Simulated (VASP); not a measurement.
Wanted: the native input for a VASP 6.6.1 run.

| Quantity | Value |
| --- | --- |
| Task | relaxation of cell and atoms |
| Functional | PBE |
| Potentials or basis | VASP PAW PBE potentials, release 64 (Li_sv, Mg_sv, H) |
| Cutoff | 750 eV |
| k mesh | 6 × 6 × 4 |
| Occupations | gaussian, width 0.1 eV |
| Spin | no spin polarisation |
| Dipole correction | no |
| Further INCAR settings | ALGO = Normal; EDIFF = 1e-07; IBRION = 2; EDIFFG = -0.04; NSW = 90; ISIF = 3 |

The structure of Li2MgH lies in POSCAR:

```
Li2MgH
1.0
    3.5709396000      0.0000000000      0.0000000000
   -1.7854698000      3.0925244100      0.0000000000
    0.0000000000      0.0000000000      6.3152549800
Li Mg H
2 1 1
Direct
    0.0000000000      0.0000000000      0.0000000000
    0.3333333300      0.6666666700      0.6214221800
    0.0000000000      0.0000000000      0.3964632800
    0.3333333300      0.6666666700      0.9253773600
```

One way to write it, as run:

INCAR

```
ALGO = Normal
EDIFF = 1E-7
EDIFFG = -0.04
ENCUT = 750
GGA = PE
GGA_COMPAT = F
IBRION = 2
ISIF = 3
ISMEAR = 0
LASPH = T
LCHARG = F
LREAL = F
LWAVE = F
NELM = 120
NELMIN = 4
NSW = 90
PREC = Accurate
SIGMA = 0.1
```

KPOINTS

```
k-points
0
Gamma
  6 6 4
```

Potentials or basis: VASP PAW PBE potentials, release 64 (Li_sv, Mg_sv, H).

Launch:

```bash
$ cat potpaw_PBE.64/Li_sv/POTCAR potpaw_PBE.64/Mg_sv/POTCAR potpaw_PBE.64/H/POTCAR > POTCAR
$ mpirun -np 1 vasp_std > vasp.out
```

It gave:

```json
{"Relaxed volume": "16.07 Å³/atom", "Relaxed cell": "a = 3.056 Å, b = 3.056 Å, c = 7.952 Å, α = 90.00°, β = 90.00°, γ = 120.00°", "Space group after relaxing (to 0.1 Å)": "P3m1 (No. 156)", "Energy gained by relaxing": "381.1 meV/atom", "Ionic steps": "15", "Pressure after relaxing": "0.0 GPa", "Largest force after relaxing": "0.029 eV/Å", "Band gap on the k mesh": "zero (an odd number of electrons rules out a gap without spin polarisation)"}
```

Caveat: a cell axis changed by over 15 % at a fixed basis, so the end point is rough.

Wall time 5.6 min on 1 thread of Intel(R) Xeon(R) Platinum 8259CL CPU @ 2.50GHz (Skylake/Cascade Lake), on a shared host, peak memory 0.25 GiB.
